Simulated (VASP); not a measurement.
# InGa15As15 (a cell with a defect) in VASP: single point with PBE0

Aim: the single point of InGa15As15 (a cell with a defect) with PBE0.

Program: VASP 6.6.1. These are calculated values, not measurements. Logs are shortened: lines on timing, memory, paths and dates and some standing lists are left out, and cuts for length are marked.

## (1) The cell of the first run

The cell holds a defect, 31 atoms: a = 9.812 Å, b = 9.812 Å, c = 9.812 Å, α = 109.47°, β = 109.47°, γ = 109.47°.

## (2) Single point, PBE0

The input, POSCAR:

```
InGa15As15
1.0
   -5.6649742000      5.6649742000     -5.6649742000
    5.6649742000      5.6649742000      5.6649742000
    5.6649742000     -5.6649742000     -5.6649742000
Ga In As
15 1 15
Direct
    0.0058196400      0.0030322600      0.0259241100
   -0.0206182400      0.2067050200      0.7128115000
    0.0178860000      0.4549222500      0.5009048600
    0.0003565900      0.7714888400      0.2949978800
    0.2093401900     -0.0235448100      0.7131485100
    0.2463628300      0.5160380400      0.2264302300
    0.2630914200      0.7593532900      0.0020083500
    0.4577749900      0.0156452100      0.5009609500
    0.5190418700      0.2438281200      0.2262280400
    0.4739347400      0.4711613600     -0.0353875000
    0.5262555700      0.7925085400      0.7822398700
    0.7745764500     -0.0018026500      0.2952479400
    0.7621840900      0.2599952900      0.0017711400
    0.7958960100      0.5238706700      0.7826227500
    0.7159072900      0.7135353000      0.4943289200
    0.3044954600      0.2998910400      0.4911348300
   -0.0389146400     -0.0415807300      0.7500666100
    0.0057478100      0.5091411600      0.2657821300
    0.0366088400      0.7724599600      0.0537132900
    0.0837156800      0.0809440500      0.5070593900
    0.2756356600      0.2727286300      0.2144918800
    0.2230737000      0.4822166700     -0.0463880200
    0.2435869700      0.7422959500      0.7374495200
    0.5121185000      0.0033392100      0.2658506900
    0.4851121700      0.2202854400     -0.0466063900
    0.5507077900      0.5476643700      0.7706995000
    0.4825075600      0.7675113900      0.5040295400
    0.7749400000      0.0333849600      0.0533141000
    0.7453307100      0.2409894300      0.7373953800
    0.7701446600      0.4803305900      0.5041346700
    0.7073449200      0.7048322500      0.2399480700
```

The input, INCAR.step1:

```
SYSTEM = InGa15As15
ALGO = Normal ; EDIFF = 1E-5
ENCUT = 400 ; GGA = PE
GGA_COMPAT = .FALSE. ; ISIF = 2
ISMEAR = -1 ; LASPH = .TRUE.
LCHARG = .FALSE. ; LREAL = Auto
LWAVE = .TRUE. ; NBANDS = 162
NELECT = 280.0 ; NELM = 120
PREC = Accurate ; SIGMA = 0.01
```

The input, INCAR.step2:

```
SYSTEM = InGa15As15
AEXX = 0.25 ; ALGO = Normal
EDIFF = 1E-6 ; ENCUT = 400
GGA = PE ; GGA_COMPAT = .FALSE.
ISIF = 2 ; ISMEAR = -1
ISTART = 1 ; LASPH = .TRUE.
LCHARG = .FALSE. ; LHFCALC = .TRUE.
LREAL = Auto ; LWAVE = .FALSE.
NBANDS = 162 ; NELECT = 280.0
NELM = 120 ; PREC = Accurate
PRECFOCK = Fast ; SIGMA = 0.01
```

The input, KPOINTS:

```
k-points
0
G
  1 1 1
  0 0 0
```

Potentials or basis: VASP PAW PBE potentials, release 64 (Ga_d, In_d, As).

Launch:

```bash
$ cat potpaw_PBE.64/Ga_d/POTCAR potpaw_PBE.64/In_d/POTCAR potpaw_PBE.64/As/POTCAR > POTCAR
$ cp INCAR.step1 INCAR
$ mpirun -np 1 vasp_gam > vasp.out
$ cp INCAR.step2 INCAR
$ mpirun -np 1 vasp_gam > vasp.out
```

OUTCAR:

```text
SYSTEM = InGa15As15
   AEXX = 0.25
   EDIFF = 1E-6
   ENCUT = 400
   GGA = PE
   ISIF = 2
   ISMEAR = -1
   ISTART = 1
   LASPH = .TRUE.
   LHFCALC = .TRUE.
   LREAL = Auto
   NELECT = 280.0
   NELM = 120
   PREC = Accurate
   PRECFOCK = Fast

 ion  position               nearest neighbor table
   1  0.006  0.003  0.026-  17 2.45  28 2.47  19 2.47  21 2.50
   2  0.979  0.207  0.713-  22 2.50  29 2.51  17 2.54  20 2.68
   3  0.018  0.455  0.501-  23 2.51  18 2.51  30 2.53
   4  0.000  0.771  0.295-  19 2.51  18 2.51  31 2.54  20 2.69
   5  0.209  0.976  0.713-  25 2.50  23 2.51  17 2.54  20 2.69
   6  0.246  0.516  0.226-  21 2.47  18 2.50  22 2.51  27 2.53
   7  0.263  0.759  0.002-  22 2.47  19 2.47  24 2.48  23 2.48
   8  0.458  0.016  0.501-  29 2.51  24 2.51  27 2.53
   9  0.519  0.244  0.226-  21 2.47  24 2.50  25 2.50  30 2.53
  10  0.474  0.471  0.965-  31 2.46  22 2.47  25 2.47  26 2.51
  11  0.526  0.793  0.782-  26 2.46  28 2.50  23 2.50  27 2.53
  12  0.775  0.998  0.295-  28 2.51  24 2.51  31 2.54  20 2.69
  13  0.762  0.260  0.002-  25 2.47  28 2.47  18 2.48  29 2.48
  14  0.796  0.524  0.783-  26 2.46  19 2.50  29 2.50  30 2.53
  15  0.716  0.714  0.494-  31 2.44  17 2.44  30 2.54  27 2.54
  16  0.304  0.300  0.491-  21 2.54  26 2.55  20 2.58
  17  0.961  0.958  0.750-  15 2.44   1 2.45   5 2.54   2 2.54
  18  0.006  0.509  0.266-  13 2.48   6 2.50   3 2.51   4 2.51
  19  0.037  0.772  0.054-   1 2.47   7 2.47  14 2.50   4 2.51
  20  0.084  0.081  0.507-  16 2.58   2 2.68  12 2.69   4 2.69   5 2.69
  21  0.276  0.273  0.214-   9 2.47   6 2.47   1 2.50  16 2.54
  22  0.223  0.482  0.954-   7 2.47  10 2.47   2 2.50   6 2.51
  23  0.244  0.742  0.737-   7 2.48  11 2.50   5 2.51   3 2.51
  24  0.512  0.003  0.266-   7 2.48   9 2.50   8 2.51  12 2.51
  25  0.485  0.220  0.953-  13 2.47  10 2.47   9 2.50   5 2.50
  26  0.551  0.548  0.771-  14 2.46  11 2.46  10 2.51  16 2.55
  27  0.483  0.768  0.504-   6 2.53  11 2.53   8 2.53  15 2.54
  28  0.775  0.033  0.053-   1 2.47  13 2.47  11 2.50  12 2.51
  29  0.745  0.241  0.737-  13 2.48  14 2.50   2 2.51   8 2.51
  30  0.770  0.480  0.504-   9 2.53  14 2.53   3 2.53  15 2.54
  31  0.707  0.705  0.240-  15 2.44  10 2.46   4 2.54  12 2.54

  LATTYP: Found a body centered cubic cell.
 ALAT       =    11.3299484000

  Lattice vectors:

 A1 = (  -5.6649742000,   5.6649742000,  -5.6649742000)
 A2 = (   5.6649742000,   5.6649742000,   5.6649742000)
 A3 = (   5.6649742000,  -5.6649742000,  -5.6649742000)

Analysis of symmetry for initial positions (statically):
=====================================================================
 Subroutine PRICEL returns:
 Original cell was already a primitive cell.

 Routine SETGRP: Setting up the symmetry group for a
 body centered cubic supercell.

 Subroutine GETGRP returns: Found  1 space group operations
 (whereof  1 operations were pure point group operations)
 out of a pool of 48 trial point group operations.

The static configuration has the point symmetry C_1 .

Analysis of symmetry for dynamics (positions and initial velocities):
=====================================================================
 Subroutine PRICEL returns:
 Original cell was already a primitive cell.

 Routine SETGRP: Setting up the symmetry group for a
 body centered cubic supercell.

 Subroutine GETGRP returns: Found  1 space group operations
 (whereof  1 operations were pure point group operations)
 out of a pool of 48 trial point group operations.

The dynamic configuration has the point symmetry C_1 .

 Subroutine INISYM returns: Found  1 space group operations
 (whereof  1 operations are pure point group operations),
 and found     1 'primitive' translations

----------------------------------------------------------------------------------------

                                     Primitive cell

  volume of cell :     727.1999

  direct lattice vectors                    reciprocal lattice vectors
    -5.664974200  5.664974200 -5.664974200     0.000000000  0.088261655 -0.088261655
     5.664974200  5.664974200  5.664974200     0.088261655  0.088261655  0.000000000
     5.664974200 -5.664974200 -5.664974200     0.088261655  0.000000000 -0.088261655

  length of vectors
     9.812023138  9.812023138  9.812023138     0.124820830  0.124820830  0.124820830

  position of ions in fractional coordinates (direct lattice)
     0.005819640  0.003032260  0.025924110
     0.979381760  0.206705020  0.712811500
     0.017886000  0.454922250  0.500904860
     0.000356590  0.771488840  0.294997880
     0.209340190  0.976455190  0.713148510
     0.246362830  0.516038040  0.226430230
[... 23 lines left out ...]
     0.770144660  0.480330590  0.504134670
     0.707344920  0.704832250  0.239948070

  ion indices of the primitive-cell ions
   primitive index   ion index
                 1           1
                 2           2
                 3           3
                 4           4
                 5           5
                 6           6
[... 23 lines left out ...]
                30          30
                31          31

----------------------------------------------------------------------------------------

 KPOINTS: k-points

Automatic generation of k-mesh.
 Grid dimensions read from file:
 generate k-points for:    1    1    1

 Generating k-lattice:

  Cartesian coordinates                     Fractional coordinates (reciprocal lattice)
     0.000000000  0.088261655 -0.088261655     1.000000000  0.000000000  0.000000000
     0.088261655  0.088261655  0.000000000     0.000000000  1.000000000  0.000000000
     0.088261655  0.000000000 -0.088261655     0.000000000  0.000000000  1.000000000

  Length of vectors
     0.124820830  0.124820830  0.124820830

  Shift w.r.t. Gamma in fractional coordinates (k-lattice)
     0.000000000  0.000000000  0.000000000

 Subroutine IBZKPT returns following result:
 ===========================================

 Found      1 irreducible k-points:

 Following reciprocal coordinates:
            Coordinates               Weight
  0.000000  0.000000  0.000000      1.000000
   k-points           NKPTS =      1   k-points in BZ     NKDIM =      1   number of bands    NBANDS=    162
   number of dos      NEDOS =    301   number of ions     NIONS =     31
   total plane-waves  NPLWV = 262144
   dimension x,y,z NGX =    64 NGY =   64 NGZ =   64
   dimension x,y,z NGXF=   128 NGYF=  128 NGZF=  128
   ions per type =              15   1  15
   NGX,Y,Z   is equivalent  to a cutoff of  10.84, 10.84, 10.84 a.u.
   NGXF,Y,Z  is equivalent  to a cutoff of  21.69, 21.69, 21.69 a.u.
 SYSTEM =  InGa15As15
   PREC   = accura    normal or accurate (medium, high low for compatibility)
   ISTART =      1    job   : 0-new  1-cont  2-samecut
   ICHARG =      0    charge: 1-file 2-atom 10-const
   ISPIN  =      1    spin polarized calculation?
   LNONCOLLINEAR =      F non collinear calculations
   LSORBIT =      F    spin-orbit coupling
   LASPH  =      T    aspherical Exc in radial PAW
   ENCUT  =  400.0 eV  29.40 Ry    5.42 a.u.  16.00 16.00 16.00*2*pi/ulx,y,z
   NELM   =    120;   NELMIN=  2; NELMDL=  0     # of ELM steps
   EDIFF  = 0.1E-05   stopping-criterion for ELM
   LREAL  =      T    real-space projection
   EDIFFG = 0.1E-04   stopping-criterion for IOM
   NSW    =      0    number of steps for IOM
   IBRION =     -1    ionic relax: 0-MD 1-quasi-New 2-CG
   NFREE  =      0    steps in history (QN), initial steepest desc. (CG)
   ISIF   =      2    stress and relaxation
   ISYM   =      3    0-nonsym 1-usesym 2-fastsym
   POTIM  = 0.5000    time-step for ionic-motion
   TEBEG  =    0.0;   TEEND  =   0.0 temperature during run
   PSTRESS=    0.0 pullay stress
   NELECT =     280.0000    total number of electrons
   NUPDOWN=      -1.0000    fix difference up-down
   EMIN   =  10.00;   EMAX   =-10.00  energy-range for DOS
   EFERMI =   0.00;   METHOD = LEGACY
   ISMEAR =    -1;   SIGMA  =   0.01  broadening in eV -4-tet -1-fermi 0-gaus
   EFERMI_NEDOS =   21; number of points for ismear=-14 and -15
   IALGO  =     38    algorithm
   IMIX   =      1    mixing-type and parameters
     AMIX     =   0.40;   BMIX     =  1.00
     AMIX_MAG =   1.60;   BMIX_MAG =  1.00
  volume/ion in A,a.u.               =      23.46       158.30
  Fermi-wavevector in a.u.,A,eV,Ry     =   1.190994  2.250652 19.299411  1.418467
  Thomas-Fermi vector in A             =   2.327066
   LORBIT       =      0    0 simple, 1 ext, 2 COOP (PROOUT), +10 PAW based schemes
   GGA     = PE    functional components
   LHFCALC =     T    Hartree Fock is set to
   PRECFOCK=fast      Normal, Fast or Accurate (Low or Medium for compatibility)
   ENCUT4O =  -1.0   cutoff for four orbital integrals eV
   NKREDX  =     1    reduce k-point grid by
   NKREDY  =     1    reduce k-point grid by
   NKREDZ  =     1    reduce k-point grid by
   AEXX    =    0.2500 exact exchange contribution
   HFSCREEN=    0.0000 screening length (either q_TF or 0.3 A-1)
   HFSCREENC=   0.0000 screening length for correlation (either q_TF or 0.3 A-1)
   ENCUTFOCK=  -1.0 apply spherical cutoff to Coloumb kernel
   IVDW    =     0    specifies the selected vdW correction
   LEPSILON=     F    determine dielectric tensor
   LRPA    =     F    only Hartree local field effects (RPA)
 non-spin polarized calculation
  energy-cutoff  :      400.00
  volume of cell :      727.20
 maximum number of plane-waves:      6558
 NGX is ok and might be reduce to    64
  NGX = 32; NGY = 32; NGZ = 32

 number of electron     280.0000000 magnetization

 Free energy of the ion-electron system (eV)
  ---------------------------------------------------
  ext. energy  EPLUGINS =         0.00000000
  ---------------------------------------------------
  free energy    TOTEN  =      -171.60633795 eV

  energy without entropy =     -171.60633795  energy(sigma->0) =     -171.60633795

 E-fermi :   2.9317     XC(G=0):  -7.4860

 val. band max:        2.6253502148   @ k =   0.0000   0.0000   0.0000
 cond. band min:       4.2376677666   @ k =   0.0000   0.0000   0.0000
 fundamental gap:      1.6123175518
 Fermi energy:         2.9317370447

 k-point     1 :       0.0000    0.0000    0.0000
  band No.  band energies     occupation
      1     -14.6472      2.00000
      2     -14.6450      2.00000
      3     -14.6314      2.00000
      4     -14.6296      2.00000
      5     -14.6172      2.00000
      6     -14.6141      2.00000
[... 144 lines left out ...]
    151       6.6843      0.00000
    152       6.7034      0.00000
 [bands above 152 left out]

------------------------ aborting loop because EDIFF is reached ----------------------------------------

  FORCE on cell =-STRESS in cart. coord.  units (eV):
  Direction    XX          YY          ZZ          XY          YZ          ZX
  --------------------------------------------------------------------------------------
  -------------------------------------------------------------------------------------
  Total      -37.3502001    -29.8280388    -37.3100233     -0.0551706     -0.0577322      0.8779424
  in kB      -82.2905027    -65.7175676    -82.2019844     -0.1215527     -0.1271965      1.9342955
  external PRESSURE =     -76.7366849 kB  Pullay stress =       0.0000000 kB

 VOLUME and BASIS-vectors are now :
 -----------------------------------------------------------------------------
  energy-cutoff  :      400.00
  volume of cell :      727.20
      direct lattice vectors                 reciprocal lattice vectors
    -5.664974200  5.664974200 -5.664974200     0.000000000  0.088261655 -0.088261655
     5.664974200  5.664974200  5.664974200     0.088261655  0.088261655  0.000000000
     5.664974200 -5.664974200 -5.664974200     0.088261655  0.000000000 -0.088261655

 POSITION                                       TOTAL-FORCE (eV/Angst)
 -----------------------------------------------------------------------------------
      0.13107     -0.09671     -0.16265        -0.022183     -0.019667      0.022772
     -0.33914      2.68109     -8.41525         0.072945     -0.048647     -0.054685
      5.31341     -0.15917     -0.36181         0.155540      0.103292      0.147682
      6.03960      2.70133      2.69729        -0.078431     -0.063653      0.074007
      8.38565      2.67753      0.30572         0.056848     -0.049161     -0.067544
      2.81042      3.03626      0.24498        -0.053544     -0.032262     -0.014298
[... 23 lines left out ...]
      1.21412      4.22800     -4.49770        -0.007326      0.013673      0.009406
      1.34507      6.64065     -1.37353         0.050016      0.107163     -0.049629
 -----------------------------------------------------------------------------------
    total drift:                                0.009823      0.015531     -0.036518

  FREE ENERGIE OF THE ION-ELECTRON SYSTEM (eV)
  ---------------------------------------------------
  free  energy   TOTEN  =      -171.6063379463 eV

  energy  without entropy=     -171.6063379463  energy(sigma->0) =     -171.60633795
```

It took 22 min on 1 thread of Intel Xeon 8259CL, shared host; peak memory 0.69 GiB.

What came out:

```yaml
Free_energy: -171.6063 eV
Largest_force: 0.238 eV/Å
```

Forces on the atoms (eV/Å):
```
Ga  -0.022 -0.020  0.023
Ga   0.073 -0.049 -0.055
Ga   0.156  0.103  0.148
Ga  -0.078 -0.064  0.074
Ga   0.057 -0.049 -0.068
Ga  -0.054 -0.032 -0.014
Ga   0.002 -0.052 -0.001
Ga  -0.143  0.101 -0.149
Ga   0.016 -0.035  0.054
Ga   0.043 -0.010 -0.042
Ga  -0.029 -0.048 -0.032
Ga  -0.072 -0.063  0.081
Ga  -0.001 -0.052  0.001
Ga   0.033 -0.049  0.031
Ga   0.009  0.102 -0.010
In   0.011  0.032 -0.008
As  -0.025  0.111  0.017
As  -0.024 -0.025 -0.041
As  -0.038  0.021  0.118
As  -0.026  0.129  0.012
As   0.079 -0.109 -0.082
As   0.034  0.024 -0.092
As  -0.024 -0.022 -0.025
As   0.047 -0.025  0.025
As   0.092  0.027 -0.034
As  -0.044 -0.084  0.043
As  -0.014  0.019  0.002
As  -0.124  0.018  0.038
As   0.023 -0.021  0.027
As  -0.007  0.014  0.009
As   0.050  0.107 -0.050
```

Caveat: the k points lie up to 0.78 Å⁻¹ apart; the cell carries a net charge on a neutralising background, which shifts energy and pressure; the cell is charged against a uniform background, so pressure and absolute levels hang on convention; the PAW data sets were made with another functional, which shifts forces and pressure a little; spin-orbit coupling is left out, which moves the levels of the heavy elements.
